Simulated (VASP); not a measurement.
A run of VASP 6.6.1 is set up as follows.

File INCAR:

```
SYSTEM = Mg2Ge
PREC = Accurate
ENCUT = 600
EDIFF = 1E-8
ISMEAR = -1
SIGMA = 0.05
LREAL = .False.
LASPH = .True.
NELM = 120
ALGO = Normal
ISIF = 3
LWAVE = .False.
LCHARG = .False.
GGA = PS
NBANDS = 16
IBRION = 6
NFREE = 2
POTIM = 0.015
NSW = 1
GGA_COMPAT = .False.
```

The input KPOINTS:

```
regular mesh
0
Gamma
  12 12 12
  0 0 0
```

File POSCAR:

```
Mg2Ge
1.0
    0.0000000000      3.1454514447      3.1454514447
    3.1454514447      0.0000000000      3.1454514447
    3.1454514447      3.1454514447      0.0000000000
Mg Ge
2 1
Direct
    0.2500000000      0.2500000000      0.2500000000
    0.7500000000      0.7500000000      0.7500000000
    0.0000000000      0.0000000000      0.0000000000
```

Potentials or basis: VASP PAW PBE potentials, release 64 (Mg, Ge_d).

Command:

```bash
$ cat potpaw_PBE.64/Mg/POTCAR potpaw_PBE.64/Ge_d/POTCAR > POTCAR
$ mpirun -np 1 vasp_std > vasp.out
```

Q: What does it give for the elastic constants C11, C12, C44?

A: 124, 29, 47 GPa.

Q: What does it give for the Voigt bulk modulus?

A: 61 GPa.

Q: What does it give for the highest phonon frequency at Γ?

A: 266 cm⁻¹.

Clamped-ion elastic tensor (GPa):
```
124  29  29   0   0   0
 29 124  29   0   0   0
 29  29 124   0   0   0
  0   0   0  51   0   0
  0   0   0   0  51   0
  0   0   0   0   0  51
```

Note on the elastic constants: the cell is under a pressure of 1.9 GPa, the mean of the first three numbers on OUTCAR's first "in kB" line. VASP's IBRION = 6 tables leave the pressure out of the nine constants of the upper-left block (C11, C12, …, C33). This is a convention, and it matters only for a stressed cell: the moduli and the test of stability need the slopes of stress against strain, which include it. So 1.9 GPa was added to those nine, and the others, such as C44, are unchanged. That makes C11 124 GPa in place of 122, and the Voigt bulk modulus 61 GPa in place of 59.

Caveat: the cell is under stress, which shifts elastic constants; the PAW data sets were made with another functional, which shifts forces and pressure a little.

Time and hardware: the PBEsol elastic-constant run behind this (3 atoms in its input) took 92 min (wall time) on one MPI rank of virtual AMD Turin. The host was shared with other jobs.
